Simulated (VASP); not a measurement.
Wanted: the native input for a VASP 6.6.1 run.

| Item | Value |
| --- | --- |
| Task | single point |
| Functional | PBE |
| Potentials or basis | VASP PAW PBE potentials, release 64 (Ba_sv, Zr_sv, O) |
| Cutoff | 600 eV |
| k mesh | 6 × 6 × 6 |
| Occupations | gaussian, width 0.02 eV |
| Spin | no spin polarisation |
| Dipole correction | no |
| Further INCAR settings | ALGO = Normal; EDIFF = 1e-06; NBANDS = 28 |

The structure of BaZrO3 lies in POSCAR:

```
BaZrO3
1.0
    4.2272125055      0.0000000000      0.0000000000
    0.0000000000      4.2272125055      0.0000000000
    0.0000000000      0.0000000000      4.2272125055
Ba Zr O
1 1 3
Direct
    0.0000000000      0.0000000000      0.0000000000
    0.5000000000      0.5000000000      0.5000000000
    0.5000000000      0.5000000000      0.0000000000
    0.0000000000      0.5000000000      0.5000000000
    0.5000000000      0.0000000000      0.5000000000
```

One way to write it, as run:

INCAR

```
PREC     = Accurate       # precision mode
ENCUT    = 600            # plane-wave cutoff, eV
EDIFF    = 1E-6           # SCF threshold, eV
ISMEAR   = 0              # smearing method
SIGMA    = 0.02           # smearing width, eV
LREAL    = F              # projectors in reciprocal space
LASPH    = T              # aspherical terms in the spheres
NELM     = 120            # most SCF steps
ALGO     = Normal         # electronic algorithm
ISIF     = 2              # what is computed and relaxed
LWAVE    = F              # write WAVECAR
LCHARG   = T              # write CHGCAR
GGA      = PE             # functional
LELF     = T              # ELF
LVHAR    = T            
NBANDS   = 28             # bands
GGA_COMPAT= F
```

KPOINTS

```
regular mesh
0
Gamma
  6 6 6
```

Potentials or basis: VASP PAW PBE potentials, release 64 (Ba_sv, Zr_sv, O).

Command:

```sh
$ cat potpaw_PBE.64/Ba_sv/POTCAR potpaw_PBE.64/Zr_sv/POTCAR potpaw_PBE.64/O/POTCAR > POTCAR
$ mpirun -np 1 vasp_std > vasp.out
```

Results of the run:

```yaml
Pressure: 0.8 GPa
Band_gap_on_the_k_mesh: 3.13 eV (least direct gap 3.38 eV)
```

Caveat: spin-orbit coupling is left out, which moves the levels of the heavy elements.

It took 29 s on 1 thread of Intel Xeon 8481C, with other jobs on the host, peak memory 0.23 GiB.
